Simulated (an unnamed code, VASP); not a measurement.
GeF2: VASP beside the unnamed code

```
Ge F
1.0
     1.95827    1.13061    3.20125
    -1.95827    1.13061    3.20125
     0.00000   -2.26122    3.20125
Ge F
1 2
Cartesian
  0.0000 0.0000 4.8019
  0.0000 0.0000 2.4013
  0.0000 0.0000 7.2025
```

Alike in both runs: task single point; functional r2SCAN; k mesh 6 × 6 × 6; occupations gaussian, width 0.02 eV; no spin polarisation.

|  | VASP | unnamed code |
| --- | --- | --- |
| version | VASP 6.6.1 | unnamed code |
| potentials or method | VASP PAW PBE potentials, release 64 (Ge_d, F) | scalar-relativistic, plane waves, PAW |
| plane-wave cutoff (eV) | 660 | 500 |
| valence electrons in the cell | 28 | 28 |

|  | VASP | unnamed code | unnamed code less VASP |
| --- | --- | --- | --- |
| gap on the k mesh at the Fermi level (eV) | 4.23 | 4.23 | +0.005 |
| least direct gap on the mesh (eV) | 4.51 | 4.51 | +0.002 |

VASP's potentials were made for PBE, not for r2SCAN.

Cost of the runs:

|  | VASP | unnamed code |
| --- | --- | --- |
| wall time | not given | 6.7 s |
| run on | 1 core | 1 thread |
| processor | Intel Xeon (Emerald Rapids) | Intel Xeon 6975P-C (Granite Rapids) |
| launch command | `mpirun -np 1 vasp_std > vasp.out` | `dft run input.yaml --threads 1 --pin off --max-ram 2560MiB --backend cpu --events-out ev --progress --plain --runs-dir out` |

Each run was timed once on a shared host, so it is rough. A run may also have computed things that aren't shown. The unnamed code was a development build. These times show the scale of the cost.
